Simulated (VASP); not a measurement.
# Sn5Ge (an interface model) in VASP: single point with PBEsol

Aim: the single point of Sn5Ge (an interface model) with PBEsol.

Everything below comes from runs of VASP 6.6.1. Logs are shortened: lines on timing, memory, paths and dates and some standing lists are left out, and cuts for length are marked.

## 1. The cell of the first run

The cell holds layers of an interface, 12 atoms: a = 4.013 Å, b = 5.676 Å, c = 15.779 Å, α = 90.00°, β = 90.00°, γ = 90.00°.

## 2. Single point, PBEsol

Input file INCAR:

```
  PREC = Accurate
  ENCUT = 410
  EDIFF = 1E-6
  ISMEAR = -1
  SIGMA = 0.05
  LREAL = False
  LASPH = True
  NELM = 120
  ALGO = Normal
  ISIF = 2
  LWAVE = False
  LCHARG = True
  GGA = PS
  LELF = True
  LVHAR = True
  NBANDS = 96
  GGA_COMPAT = False
```

Input file KPOINTS:

```
Automatic mesh
0
Gamma
  6 4 2
```

Input file POSCAR:

```
Sn5Ge
1.0
    2.8377960000     -2.8377960000      0.0000000000
    0.0000000000      0.0000000000      5.6755920000
  -11.1572836176    -11.1572836176      0.0000000000
Sn Ge
10 2
Direct
    0.0000000000      0.0533430000      0.6596650000
    0.0000000000      0.1945270000      0.4848600000
    0.0000000000      0.0533430000      0.3100570000
    0.0000000000      0.1997960000      0.8333190000
    0.0000000000      0.1997990000      0.1364050000
    0.5000000000      0.5554730000      0.4848600000
    0.5000000000      0.6966570000      0.3100570000
    0.5000000000      0.5502040000      0.8333190000
    0.5000000000      0.5502010000      0.1364050000
    0.5000000000      0.6966570000      0.6596650000
    0.0000000000      0.9992680000      0.9848660000
    0.5000000000      0.7507320000      0.9848660000
```

Potentials or basis: VASP PAW PBE potentials, release 64 (Sn_d, Ge_d).

On the command line:

```
$ cat potpaw_PBE.64/Sn_d/POTCAR potpaw_PBE.64/Ge_d/POTCAR > POTCAR
$ mpirun -np 1 vasp_std > vasp.out
```

OUTCAR:

```text
PREC = Accurate
   ENCUT = 410
   EDIFF = 1E-6
   ISMEAR = -1
   LREAL = False
   LASPH = True
   NELM = 120
   ISIF = 2
   GGA = PS

 ion  position               nearest neighbor table
   1  0.000  0.053  0.660-  10 2.85  10 2.85   4 2.86   2 2.87
   2  0.000  0.195  0.485-   6 2.87   6 2.87   3 2.87   1 2.87
   3  0.000  0.053  0.310-   7 2.85   7 2.85   5 2.86   2 2.87
   4  0.000  0.200  0.833-  11 2.65   8 2.83   8 2.83   1 2.86
   5  0.000  0.200  0.136-  11 2.65   9 2.83   9 2.83   3 2.86
   6  0.500  0.555  0.485-   2 2.87   2 2.87   7 2.87  10 2.87
   7  0.500  0.697  0.310-   3 2.85   3 2.85   9 2.86   6 2.87
   8  0.500  0.550  0.833-  12 2.65   4 2.83   4 2.83  10 2.86
   9  0.500  0.550  0.136-  12 2.65   5 2.83   5 2.83   7 2.86
  10  0.500  0.697  0.660-   1 2.85   1 2.85   8 2.86   6 2.87
  11  0.000  0.999  0.985-  12 2.45  12 2.45   5 2.65   4 2.65
  12  0.500  0.751  0.985-  11 2.45  11 2.45   9 2.65   8 2.65

  LATTYP: Found a simple orthorhombic cell.
 ALAT       =     4.0132495904
 B/A-ratio  =     1.4142135624
 C/A-ratio  =     3.9316721912

  Lattice vectors:

 A1 = (   2.8377960000,  -2.8377960000,   0.0000000000)
 A2 = (   0.0000000000,   0.0000000000,   5.6755920000)
 A3 = ( -11.1572836176, -11.1572836176,   0.0000000000)

Analysis of symmetry for initial positions (statically):
=====================================================================
 Subroutine PRICEL returns:
 Original cell was already a primitive cell.

 Routine SETGRP: Setting up the symmetry group for a
 simple orthorhombic supercell.

 Subroutine GETGRP returns: Found  4 space group operations
 (whereof  2 operations were pure point group operations)
 out of a pool of  8 trial point group operations.

The static configuration has the point symmetry C_1h.
 The point group associated with its full space group is C_2v.

Analysis of symmetry for dynamics (positions and initial velocities):
=====================================================================
 Subroutine PRICEL returns:
 Original cell was already a primitive cell.

 Routine SETGRP: Setting up the symmetry group for a
 simple orthorhombic supercell.

 Subroutine GETGRP returns: Found  4 space group operations
 (whereof  2 operations were pure point group operations)
 out of a pool of  8 trial point group operations.

The dynamic configuration has the point symmetry C_1h.
 The point group associated with its full space group is C_2v.

 Subroutine INISYM returns: Found  4 space group operations
 (whereof  2 operations are pure point group operations),
 and found     1 'primitive' translations

----------------------------------------------------------------------------------------

                                     Primitive cell

  volume of cell :     359.4023

  direct lattice vectors                    reciprocal lattice vectors
     2.837796000 -2.837796000  0.000000000     0.176193074 -0.176193074  0.000000000
     0.000000000  0.000000000  5.675592000     0.000000000  0.000000000  0.176193074
   -11.157283618-11.157283618  0.000000000    -0.044813775 -0.044813775  0.000000000

  length of vectors
     4.013249590  5.675592000 15.778781811     0.249174635  0.176193074  0.063376249

  position of ions in fractional coordinates (direct lattice)
     0.000000000  0.053343000  0.659665000
     0.000000000  0.194527000  0.484860000
     0.000000000  0.053343000  0.310057000
     0.000000000  0.199796000  0.833319000
     0.000000000  0.199799000  0.136405000
     0.500000000  0.555473000  0.484860000
     0.500000000  0.696657000  0.310057000
     0.500000000  0.550204000  0.833319000
     0.500000000  0.550201000  0.136405000
     0.500000000  0.696657000  0.659665000
     0.000000000  0.999268000  0.984866000
     0.500000000  0.750732000  0.984866000

  ion indices of the primitive-cell ions
   primitive index   ion index
                 1           1
                 2           2
                 3           3
                 4           4
                 5           5
                 6           6
                 7           7
                 8           8
                 9           9
                10          10
                11          11
                12          12

----------------------------------------------------------------------------------------

 KPOINTS: Automatic mesh

Automatic generation of k-mesh.
 Grid dimensions read from file:
 generate k-points for:    6    4    2

 Generating k-lattice:

  Cartesian coordinates                     Fractional coordinates (reciprocal lattice)
     0.029365512 -0.029365512  0.000000000     0.166666667  0.000000000  0.000000000
     0.000000000  0.000000000  0.044048268     0.000000000  0.250000000  0.000000000
    -0.022406888 -0.022406888  0.000000000     0.000000000  0.000000000  0.500000000

  Length of vectors
     0.041529106  0.044048268  0.031688124

  Shift w.r.t. Gamma in fractional coordinates (k-lattice)
     0.000000000  0.000000000  0.000000000

 Subroutine IBZKPT returns following result:
 ===========================================

 Found     24 irreducible k-points:

 Following reciprocal coordinates:
            Coordinates               Weight
  0.000000  0.000000  0.000000      1.000000
  0.166667  0.000000  0.000000      2.000000
  0.333333  0.000000  0.000000      2.000000
  0.500000  0.000000  0.000000      1.000000
  0.000000  0.250000  0.000000      2.000000
  0.166667  0.250000  0.000000      4.000000
[... 16 lines left out ...]
  0.333333  0.500000  0.500000      2.000000
  0.500000  0.500000  0.500000      1.000000
   k-points           NKPTS =     24   k-points in BZ     NKDIM =     24   number of bands    NBANDS=     96
   number of dos      NEDOS =    301   number of ions     NIONS =     12
   total plane-waves  NPLWV = 120960
   dimension x,y,z NGX =    28 NGY =   40 NGZ =  108
   dimension x,y,z NGXF=    56 NGYF=   80 NGZF=  216
   ions per type =              10   2
   NGX,Y,Z   is equivalent  to a cutoff of  11.60, 11.72, 11.38 a.u.
   NGXF,Y,Z  is equivalent  to a cutoff of  23.20, 23.43, 22.76 a.u.
 SYSTEM =  unknown system
   PREC   = accura    normal or accurate (medium, high low for compatibility)
   ISTART =      0    job   : 0-new  1-cont  2-samecut
   ICHARG =      2    charge: 1-file 2-atom 10-const
   ISPIN  =      1    spin polarized calculation?
   LNONCOLLINEAR =      F non collinear calculations
   LSORBIT =      F    spin-orbit coupling
   LASPH  =      T    aspherical Exc in radial PAW
   ENCUT  =  410.0 eV  30.13 Ry    5.49 a.u.   6.63  9.37 26.05*2*pi/ulx,y,z
   NELM   =    120;   NELMIN=  2; NELMDL= -5     # of ELM steps
   EDIFF  = 0.1E-05   stopping-criterion for ELM
   LREAL  =      F    real-space projection
   EDIFFG = 0.1E-04   stopping-criterion for IOM
   NSW    =      0    number of steps for IOM
   IBRION =     -1    ionic relax: 0-MD 1-quasi-New 2-CG
   NFREE  =      0    steps in history (QN), initial steepest desc. (CG)
   ISIF   =      2    stress and relaxation
   ISYM   =      2    0-nonsym 1-usesym 2-fastsym
   POTIM  = 0.5000    time-step for ionic-motion
   TEBEG  =    0.0;   TEEND  =   0.0 temperature during run
   PSTRESS=    0.0 pullay stress
   NELECT =     168.0000    total number of electrons
   NUPDOWN=      -1.0000    fix difference up-down
   EMIN   =  10.00;   EMAX   =-10.00  energy-range for DOS
   EFERMI =   0.00;   METHOD = LEGACY
   ISMEAR =    -1;   SIGMA  =   0.05  broadening in eV -4-tet -1-fermi 0-gaus
   EFERMI_NEDOS =   21; number of points for ismear=-14 and -15
   IALGO  =     38    algorithm
   IMIX   =      4    mixing-type and parameters
     AMIX     =   0.40;   BMIX     =  1.00
     AMIX_MAG =   1.60;   BMIX_MAG =  1.00
  volume/ion in A,a.u.               =      29.95       202.11
  Fermi-wavevector in a.u.,A,eV,Ry     =   1.270528  2.400950 21.963096  1.614242
  Thomas-Fermi vector in A             =   2.403511
   LORBIT       =      0    0 simple, 1 ext, 2 COOP (PROOUT), +10 PAW based schemes
   GGA     = PS    functional components
   LHFCALC =     F    Hartree Fock is set to
   AEXX    =    0.0000 exact exchange contribution
   IVDW    =     0    specifies the selected vdW correction
   LEPSILON=     F    determine dielectric tensor
   LRPA    =     F    only Hartree local field effects (RPA)
 non-spin polarized calculation
  energy-cutoff  :      410.00
  volume of cell :      359.40
 maximum number of plane-waves:      6815
 NGX is ok and might be reduce to    28
   NGX = 13   NGY = 19   NGZ = 53

 number of electron     168.0000046 magnetization

 Free energy of the ion-electron system (eV)
  ---------------------------------------------------
  ext. energy  EPLUGINS =         0.00000000
  ---------------------------------------------------
  free energy    TOTEN  =       -50.29149295 eV

  energy without entropy =      -50.25072527  energy(sigma->0) =      -50.27110911

 E-fermi :   5.8222     XC(G=0):  -9.6843

 val. band max:        5.8150597258   @ k =   0.1667   0.2500   0.5000
 cond. band min:       5.8729238690   @ k =   0.0000   0.2500   0.0000
 fundamental gap:      0.0578641432
 Fermi energy:         5.8221953063

 k-point     1 :       0.0000    0.0000    0.0000
  band No.  band energies     occupation
      1     -18.7083      2.00000
      2     -18.6647      2.00000
      3     -18.6189      2.00000
      4     -18.6104      2.00000
      5     -18.6049      2.00000
      6     -18.5615      2.00000
[... 88 lines left out ...]
     95       9.4102      0.00000
     96       9.6291      0.00000

 k-point     2 :       0.1667    0.0000    0.0000
  band No.  band energies     occupation
      1     -18.7113      2.00000
      2     -18.6661      2.00000
      3     -18.6142      2.00000
      4     -18.6074      2.00000
      5     -18.6047      2.00000
      6     -18.5533      2.00000
[... 2167 lines left out ...]
     95       9.4545      0.00000
     96       9.7304      0.00000

 k-point    24 :       0.5000    0.5000    0.5000
  band No.  band energies     occupation
      1     -18.6906      2.00000
      2     -18.6906      2.00000
      3     -18.6183      2.00000
      4     -18.6183      2.00000
      5     -18.5677      2.00000
      6     -18.5677      2.00000
[... 88 lines left out ...]
     95       9.8727      0.00000
     96       9.8729      0.00000

------------------------ aborting loop because EDIFF is reached ----------------------------------------

  FORCE on cell =-STRESS in cart. coord.  units (eV):
  Direction    XX          YY          ZZ          XY          YZ          ZX
  --------------------------------------------------------------------------------------
  -------------------------------------------------------------------------------------
  Total        1.0131470      1.0131470      3.2672497     -1.4321965      0.0000000      0.0000000
  in kB        4.5165024      4.5165024     14.5650542     -6.3845807      0.0000000      0.0000000
  external PRESSURE =       7.8660197 kB  Pullay stress =       0.0000000 kB

 VOLUME and BASIS-vectors are now :
 -----------------------------------------------------------------------------
  energy-cutoff  :      410.00
  volume of cell :      359.40
      direct lattice vectors                 reciprocal lattice vectors
     2.837796000 -2.837796000  0.000000000     0.176193074 -0.176193074  0.000000000
     0.000000000  0.000000000  5.675592000     0.000000000  0.000000000  0.176193074
   -11.157283618-11.157283618  0.000000000    -0.044813775 -0.044813775  0.000000000

 POSITION                                       TOTAL-FORCE (eV/Angst)
 -----------------------------------------------------------------------------------
     -7.36007     -7.36007      0.30275        -0.003599     -0.003599      0.011090
     -5.40972     -5.40972      1.10406         0.000309      0.000309     -0.005196
     -3.45939     -3.45939      0.30275         0.003268      0.003268      0.009983
     -9.29758     -9.29758      1.13396         0.007767      0.007767     -0.000277
     -1.52191     -1.52191      1.13398        -0.008155     -0.008155     -0.000254
     -3.99082     -6.82862      3.15264         0.000309      0.000309      0.005196
     -2.04050     -4.87829      3.95394         0.003268      0.003268     -0.009983
     -7.87868    -10.71647      3.12273         0.007767      0.007767      0.000277
     -0.10301     -2.94081      3.12272        -0.008155     -0.008155      0.000254
     -5.94117     -8.77897      3.95394        -0.003599     -0.003599     -0.011090
    -10.98843    -10.98843      5.67144         0.000409      0.000409     -0.018328
     -9.56953    -12.40733      4.26085         0.000409      0.000409      0.018328
 -----------------------------------------------------------------------------------
    total drift:                                0.001842      0.001842     -0.000000

  FREE ENERGIE OF THE ION-ELECTRON SYSTEM (eV)
  ---------------------------------------------------
  free  energy   TOTEN  =       -50.2914929544 eV

  energy  without entropy=      -50.2507252667  energy(sigma->0) =      -50.27110911
```

Wall time 18 min (1 thread of Intel Xeon 8259CL, shared host); peak memory 0.6 GiB.

Results:

```
Free energy            : -50.2915 eV
Pressure               : 0.8 GPa
Largest force          : 0.018 eV/Å
Band gap on the k mesh : zero (bands 84 and 85 overlap by 1.91 eV)
```

Forces on the atoms (eV/Å):
```
Sn  -0.004 -0.004  0.011
Sn   0.000  0.000 -0.005
Sn   0.003  0.003  0.010
Sn   0.008  0.008  0.000
Sn  -0.008 -0.008  0.000
Sn   0.000  0.000  0.005
Sn   0.003  0.003 -0.010
Sn   0.008  0.008  0.000
Sn  -0.008 -0.008  0.000
Sn  -0.004 -0.004 -0.011
Ge   0.000  0.000 -0.018
Ge   0.000  0.000  0.018
```

Caveat: the PAW data sets were made with another functional, which shifts forces and pressure a little; spin-orbit coupling is left out, which moves the levels of the heavy elements.

The gap in the log of VASP goes by the Fermi energy; the results here count the filled bands.